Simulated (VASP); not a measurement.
KF: single point with PBE

Crystal: KF.

```
K F
1.0
     0.00000    2.67185    2.64513
     2.67185    0.00000    2.64513
     2.67185    2.67185    0.00000
K F
1 1
Direct
  0.00000 0.00000 0.00000
  0.50749 0.50749 0.49251
```

This cell differs from its parent crystal: last atom moved by 0.04 Å along z, cell strained by -1.0% along z.

```json
{
 "Program": "VASP 6.6.1",
 "Task": "single point",
 "Functional": "PBE",
 "Potentials or basis": "VASP PAW PBE potentials, release 64 (K_sv, F)",
 "Cutoff": "1000 eV",
 "k mesh": "14 × 14 × 14",
 "Occupations": "gaussian, width 0.03 eV",
 "Spin": "no spin polarisation"
}
```

The pressure is 2.0 GPa, the largest force is 0.078 eV/Å and the band gap on the k mesh is 6.21 eV.

Forces in eV/Å, atoms in the order of the input:
```
K    0.000  0.000  0.078
F    0.000  0.000 -0.078
```

Stress tensor (GPa, compression positive):
```
1.73 0.00 0.00
0.00 1.73 0.00
0.00 0.00 2.47
```

Levels at points of the mesh, in eV from the valence-band top:
```csv
k point,band 4,band 5,band 6,band 7,band 8,band 9,band 10,band 11,band 12,band 13
"(0.00, 0.00, 0.00)",-9.36,-9.36,-0.02,-0.02,0.00,6.21,10.69,10.69,10.74,12.34
"(0.50, 0.00, 0.00)",-9.40,-9.39,-0.81,-0.37,-0.36,9.10,10.67,12.08,12.15,14.35
"(0.50, 0.50, 0.00)",-9.58,-9.58,-0.20,-0.07,-0.07,8.18,10.36,11.95,13.66,14.29
"(0.50, 0.00, 0.50)",-9.58,-9.57,-0.23,-0.07,-0.05,8.22,10.35,11.85,13.66,14.24
```

It took 10 min on 1 thread of Intel(R) Xeon(R) Platinum 8488C (Sapphire Rapids), with other jobs on the host, peak memory 0.63 GiB.

Caveat: the cell differs from its parent crystal (last atom moved by 0.04 Å along z, cell strained by -1.0% along z). A k mesh can miss the band edges.
